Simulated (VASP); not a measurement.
Here is a VASP 6.6.1 calculation.

The input INCAR:

```
ALGO = Normal ; EDIFF = 1E-7
EDIFFG = -0.03 ; ENCUT = 520
GGA = PS ; GGA_COMPAT = F
IBRION = 2 ; ISIF = 2
ISMEAR = -1 ; ISYM = -1
KPAR = 1 ; LASPH = T
LCHARG = F ; LREAL = Auto
LWAVE = F ; NELECT = 508.0
NELM = 120 ; NELMIN = 4
NSW = 100 ; PREC = Accurate
SIGMA = 0.05
```

The input KPOINTS:

```
explicit points
1
Reciprocal
  0.25000000   0.25000000   0.25000000 1
```

Contents of POSCAR:

```
Ca32HO31
1.0
    9.5352000000      0.0000000000      0.0000000000
    0.0000000000      9.5352000000      0.0000000000
    0.0000000000      0.0000000000      9.5352000000
O H Ca
31 1 32
Direct
    0.2514660000      0.9994850000      0.9983100000
    0.2479030000      0.0015860000      0.5004000000
    0.2511620000      0.4994420000      0.9991990000
    0.7477010000      0.0012190000      0.9970700000
    0.7484550000      0.9972980000      0.4992050000
    0.7515160000      0.4978670000      0.9968310000
    0.7493690000      0.5014770000      0.4989700000
    0.9982550000      0.2539770000      0.9963890000
    0.0004720000      0.2546340000      0.5009210000
    0.0009680000      0.7467850000      0.0024020000
    0.9982790000      0.7502180000      0.4976370000
    0.5027500000      0.2535420000      0.9986100000
    0.5021370000      0.2517300000      0.5012100000
    0.5021190000      0.7513050000      0.9990850000
    0.4988470000      0.7493040000      0.5047190000
    0.9979770000      0.0053240000      0.2498800000
    0.0024300000      0.0010310000      0.7446250000
    0.0014240000      0.5038480000      0.2522500000
    0.9998970000      0.5033130000      0.7526360000
    0.4981390000      0.0029750000      0.2480930000
    0.5009200000      0.0009460000      0.7504130000
    0.4995840000      0.4986050000      0.2495810000
    0.5020490000      0.4992900000      0.7472420000
    0.2499800000      0.2496580000      0.2533310000
    0.2514890000      0.2540740000      0.7504590000
    0.2476640000      0.7495910000      0.2539500000
    0.2489110000      0.7529210000      0.7481510000
    0.7505980000      0.2482130000      0.2463600000
    0.7478080000      0.2523050000      0.7521060000
    0.7512010000      0.7503110000      0.2474490000
    0.7515070000      0.7507050000      0.7488380000
    0.2484040000      0.5025600000      0.5022140000
    0.9984640000      0.0020930000      0.9989640000
    0.0011470000      0.0018030000      0.4982800000
    0.9982730000      0.4969000000      0.9965180000
    0.0015240000      0.4982310000      0.4983940000
    0.4984040000      0.0031400000      0.0009500000
    0.4974080000      0.9967200000      0.4996890000
    0.5007910000      0.4942460000      0.0009100000
    0.4994870000      0.5007760000      0.5034820000
    0.2491270000      0.2473210000      0.0051290000
    0.2489560000      0.2522920000      0.5018140000
    0.2472810000      0.7479430000      0.0023740000
    0.2500330000      0.7509730000      0.4959600000
    0.7502540000      0.2519570000      0.0004430000
    0.7527660000      0.2502450000      0.5001760000
    0.7525560000      0.7476370000      0.0012300000
    0.7500990000      0.7506900000      0.5009430000
    0.2478480000      0.0007140000      0.2508390000
    0.2454070000      0.9965460000      0.7451310000
    0.2507830000      0.4991690000      0.2484050000
    0.2466080000      0.4998860000      0.7476940000
    0.7488090000      0.0018790000      0.2468300000
    0.7517690000      0.9970500000      0.7499850000
    0.7480290000      0.5005210000      0.2488340000
    0.7462240000      0.4999860000      0.7481410000
    0.0000460000      0.2529220000      0.2471460000
    0.9984920000      0.2514900000      0.7478650000
    0.9986970000      0.7503340000      0.2504420000
    0.9959550000      0.7464300000      0.7477890000
    0.4981190000      0.2519480000      0.2488390000
    0.5016990000      0.2494590000      0.7514650000
    0.4999650000      0.7538670000      0.2499220000
    0.5007860000      0.7477320000      0.7491000000
```

Potentials or basis: VASP PAW PBE potentials, release 64 (O, H, Ca_sv).

Command:

```console
$ cat potpaw_PBE.64/O/POTCAR potpaw_PBE.64/H/POTCAR potpaw_PBE.64/Ca_sv/POTCAR > POTCAR
$ mpirun -np 4 vasp_std > vasp.out
```

(1) Estimate the energy gained by relaxing.

Results:

(1) 10.6 meV/atom.

Caveat: the cell carries a net charge on a neutralising background, which shifts energy and pressure.

Timing: the PBEsol relaxation behind this (64 atoms in its input) took 35 min of wall time on 4 MPI ranks of Intel Xeon Platinum 8488C (Sapphire Rapids). The host was shared with other jobs.
